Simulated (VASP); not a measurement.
Wanted: the native input for a VASP 6.6.1 run.

- Task: single point
- Functional: PBE
- Potentials or basis: VASP PAW PBE potentials, release 64 (Cr_pv)
- Cutoff: 520 eV
- k mesh: 11 × 11 × 11
- Occupations: fermi-dirac, width 0.1 eV
- Spin: no spin polarisation
- Dipole correction: no
- Further INCAR settings: ALGO = Normal; EDIFF = 1e-06; NBANDS = 19

The structure of Cr lies in POSCAR:

```
Cr
1.0
    0.0000000000      2.5499082060      2.5499082060
    2.5499082060      0.0000000000      2.5499082060
    2.5499082060      2.5499082060      0.0000000000
Cr
2
Direct
    0.1250000000      0.1250000000      0.1250000000
    0.8750000000      0.8750000000      0.8750000000
```

One way to write it, as run:

INCAR

```
SYSTEM = Cr
ALGO = Normal
EDIFF = 1E-6
ENCUT = 520
GGA = PE
ISIF = 2
ISMEAR = -1
LASPH = .TRUE.
LCHARG = .FALSE.
LREAL = .FALSE.
LWAVE = .FALSE.
NBANDS = 19
NELM = 80
PREC = Accurate
SIGMA = 0.1
```

KPOINTS

```
k-points
0
G
  11 11 11
  0 0 0
```

Potentials or basis: VASP PAW PBE potentials, release 64 (Cr_pv).

The run is started by

```bash
$ cat potpaw_PBE.64/Cr_pv/POTCAR > POTCAR
$ mpirun -np 1 vasp_std > vasp.out
```

It gave:

```
Pressure               : 0.2 GPa
Band gap on the k mesh : zero (band 12 reaches 6.57 eV, above the bottom of band 13 at 5.96 eV)
```

Caveat: the run has no spin polarisation.

It took 26 s on 1 thread of Intel(R) Xeon(R) Platinum 8259CL CPU @ 2.50GHz (Skylake/Cascade Lake), on a shared host, peak memory 0.17 GiB.
